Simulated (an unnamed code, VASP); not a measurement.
# Two plane-wave programs on Ca2C

Contents of INCAR:

```
SYSTEM = Ca2C
PREC = Accurate ; ENCUT = 520
EDIFF = 1E-6 ; ISMEAR = -1
SIGMA = 0.02 ; LREAL = .False.
LASPH = .True. ; NELM = 100
ALGO = Normal ; ISIF = 2
LWAVE = .False. ; LCHARG = .False.
GGA = PE ; NBANDS = 19
```

The input KPOINTS:

```
regular mesh
0
Gamma
  8 8 8
  0 0 0
```

Contents of POSCAR:

```
Ca2C
1.0
    0.0000000000      3.1285803954      3.1285803954
    3.1285803954      0.0000000000      3.1285803954
    3.1285803954      3.1285803954      0.0000000000
C Ca
1 2
Direct
    0.0000000000      0.0000000000      0.0000000000
    0.2500000000      0.2500000000      0.2500000000
    0.7500000000      0.7500000000      0.7500000000
```

Input for the unnamed code:

```yaml
crystal:
  lattice:
    - [0.0, 3.1285803954, 3.1285803954]
    - [3.1285803954, 0.0, 3.1285803954]
    - [3.1285803954, 3.1285803954, 0.0]
  atoms:
    - { symbol: C, position: [0.0, 0.0, 0.0] }
    - { symbol: Ca, position: [0.25, 0.25, 0.25] }
    - { symbol: Ca, position: [0.75, 0.75, 0.75] }
kpoints:
  mp_grid: { grid: [8, 8, 8] }
  band_path:
    path:
      - [[0.0, 0.0, 0.0], [0.5, -1.934025508186e-35, 0.5], [0.625, 0.25, 0.625]]
      - [[0.375, 0.375, 0.75], [0.0, 0.0, 0.0], [0.5, 0.5, 0.5], [0.5, 0.25, 0.75], [0.5, -1.934025508186e-35, 0.5]]
    npoints: 10
hamiltonian:
  xc: pbe
scf:
  occupations: { method: fermi_dirac, width: 0.02 }
  n_extra_bands: 4
output:
  forces: true
  stress: true
  eigenvalues: true
```

Alike in both runs: task single point; functional PBE; k mesh 8 × 8 × 8; occupations fermi-dirac, width 0.02 eV; no spin polarisation.

```csv
,VASP,unnamed code
version,VASP 6.6.1,unnamed code
potentials or method,"VASP PAW PBE potentials, release 64 (C, Ca_sv)","plane waves, PAW"
plane-wave cutoff (eV),520,420
valence electrons in the cell,24,24
```

|  | VASP | unnamed code | unnamed code less VASP |
| --- | --- | --- | --- |
| pressure (GPa) | 0.9 | 0.7 | -0.21 |

Time and hardware:

|  | unnamed code | VASP |
| --- | --- | --- |
| wall time | 3.3 s | not given |
| run on | 2 threads | 1 core |
| processor | Arm Neoverse N1 | Intel Xeon Platinum 8488C (Sapphire Rapids) |
| launch command | `dft run input.yaml --threads 2 --pin off --max-ram 2211MiB --backend cpu --events-out ev --progress --plain --runs-dir out` | `mpirun -np 1 vasp_std > vasp.out` |

Each run was timed once on a host shared with other jobs, which can slow it. A run may also have computed things that aren't shown. The unnamed code was a development build.
